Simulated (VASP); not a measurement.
Write the native input for VASP 6.6.1 that does the following.

| Quantity | Value |
| --- | --- |
| Task | single point |
| Functional | PBEsol |
| Potentials or basis | VASP PAW PBE potentials, release 64 (Sn_d, Ti_sv, O) |
| Cutoff | 520 eV |
| k mesh | 5 × 5 × 1 |
| Occupations | fermi-dirac, width 0.05 eV |
| Spin | no spin polarisation |
| Dipole correction | no |
| Further INCAR settings | ALGO = Normal; EDIFF = 1e-06; NBANDS = 91 |

The structure of TiSn2O6 (an interface model) lies in POSCAR:

```
TiSn2O6
1.0
    4.7690460000      0.0000000000      0.0000000000
    0.0000000000      4.7690460000      0.0000000000
    0.0000000000      0.0000000000      9.4269320000
Sn Ti O
4 2 12
Direct
    0.0000000000      0.0000000000      0.0000000000
    0.0000000000      0.0000000000      0.3407370000
    0.5000000000      0.5000000000      0.1703680000
    0.5000000000      0.5000000000      0.5111050000
    0.0000000000      0.0000000000      0.6814730000
    0.5000000000      0.5000000000      0.8407370000
    0.3062740000      0.3062740000      0.0000000000
    0.3062740000      0.3062740000      0.3407370000
    0.3062740000      0.3062740000      0.6814730000
    0.6937260000      0.6937260000      0.0000000000
    0.6937260000      0.6937260000      0.3407370000
    0.6937260000      0.6937260000      0.6814730000
    0.1937260000      0.8062740000      0.1703680000
    0.1937260000      0.8062740000      0.5111050000
    0.1937260000      0.8062740000      0.8407370000
    0.8062740000      0.1937260000      0.1703680000
    0.8062740000      0.1937260000      0.5111050000
    0.8062740000      0.1937260000      0.8407370000
```

The input as run:

INCAR

```
SYSTEM = TiSn2O6
PREC = Accurate
ENCUT = 520
EDIFF = 1E-6
ISMEAR = -1
SIGMA = 0.05
LREAL = .FALSE.
LASPH = .TRUE.
NELM = 120
ALGO = Normal
ISIF = 2
LWAVE = .FALSE.
LCHARG = .TRUE.
GGA = PS
LELF = .TRUE.
LVHAR = .TRUE.
NBANDS = 91
GGA_COMPAT = .FALSE.
```

KPOINTS

```
regular mesh
0
G
  5 5 1
  0 0 0
```

Potentials or basis: VASP PAW PBE potentials, release 64 (Sn_d, Ti_sv, O).

Launch:

```bash
$ cat potpaw_PBE.64/Sn_d/POTCAR potpaw_PBE.64/Ti_sv/POTCAR potpaw_PBE.64/O/POTCAR > POTCAR
$ mpirun -np 1 vasp_std > vasp.out
```

Results of the run:

```json
{
  "Pressure": "-4.2 GPa",
  "Largest force": "1.841 eV/Å",
  "Band gap on the k mesh": "1.77 eV"
}
```

Caveat: the k points lie up to 0.67 Å⁻¹ apart; the PAW data sets were made with another functional, which shifts forces and pressure a little; spin-orbit coupling is left out, which moves the levels of the heavy elements.

Run time: 4.1 min on 1 thread of Intel(R) Xeon(R) Processor (Emerald Rapids) (shared host), peak memory 0.36 GiB.
